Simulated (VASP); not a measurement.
Wanted: the native input for a VASP 6.6.1 run.

| Item | Value |
| --- | --- |
| Task | relaxation of cell and atoms |
| Functional | PBE |
| Potentials or basis | VASP PAW PBE potentials, release 64 (La, Ta_pv, O) |
| Cutoff | 600 eV |
| k mesh | 6 × 6 × 4 |
| Occupations | gaussian, width 0.1 eV |
| Spin | no spin polarisation |
| Dipole correction | no |
| Further INCAR settings | ALGO = Normal; EDIFF = 1e-06; IBRION = 2; EDIFFG = -0.04; NSW = 90; ISIF = 3 |

The structure of La2TaO2 lies in POSCAR:

```
La2TaO2
1.0
    3.8930067500      0.0000000000      0.0000000000
   -1.9465033800      3.3714427500      0.0000000000
    0.0000000000      0.0000000000      6.4615384100
La Ta O
2 1 2
Direct
    0.6666666700      0.3333333300      0.3910000000
    0.3333333300      0.6666666700      0.6090000000
    0.0000000000      0.0000000000      0.0000000000
    0.3333333300      0.6666666700      0.2490000000
    0.6666666700      0.3333333300      0.7510000000
```

The cell was generated, and may not be a known phase.

The input as run:

INCAR

```
ALGO = Normal
EDIFF = 1E-6
EDIFFG = -0.04
ENCUT = 600
GGA = PE
IBRION = 2
ISIF = 3
ISMEAR = 0
LASPH = True
LCHARG = False
LREAL = False
LWAVE = False
NELM = 80
NSW = 90
PREC = Accurate
SIGMA = 0.1
```

KPOINTS

```
k-points
0
Gamma
  6 6 4
```

Potentials or basis: VASP PAW PBE potentials, release 64 (La, Ta_pv, O).

The run is started by

```sh
$ cat potpaw_PBE.64/La/POTCAR potpaw_PBE.64/Ta_pv/POTCAR potpaw_PBE.64/O/POTCAR > POTCAR
$ mpirun -np 1 vasp_std > vasp.out
```

Results of the run:

| Item | Value |
| --- | --- |
| Relaxed volume | 21.65 Å³/atom |
| Relaxed cell | a = 3.782 Å, b = 3.782 Å, c = 8.736 Å, α = 90.00°, β = 90.00°, γ = 120.00° |
| Space group after relaxing (to 0.1 Å) | P-3m1 (No. 164) |
| Energy gained by relaxing | 1360.6 meV/atom |
| Ionic steps | 42 |
| Pressure after relaxing | 0.0 GPa |
| Largest force after relaxing | 0.027 eV/Å |
| Band gap on the k mesh | zero (an odd number of electrons rules out a gap without spin polarisation) |

Caveat: the volume moved by over 15 % at a fixed basis, so the end points are rough; spin-orbit coupling is left out, which moves the levels of the heavy elements.

It took 28 min on 1 thread of AMD EPYC 9R45 96-Core Processor (Zen 5), on a shared host, peak memory 0.26 GiB.
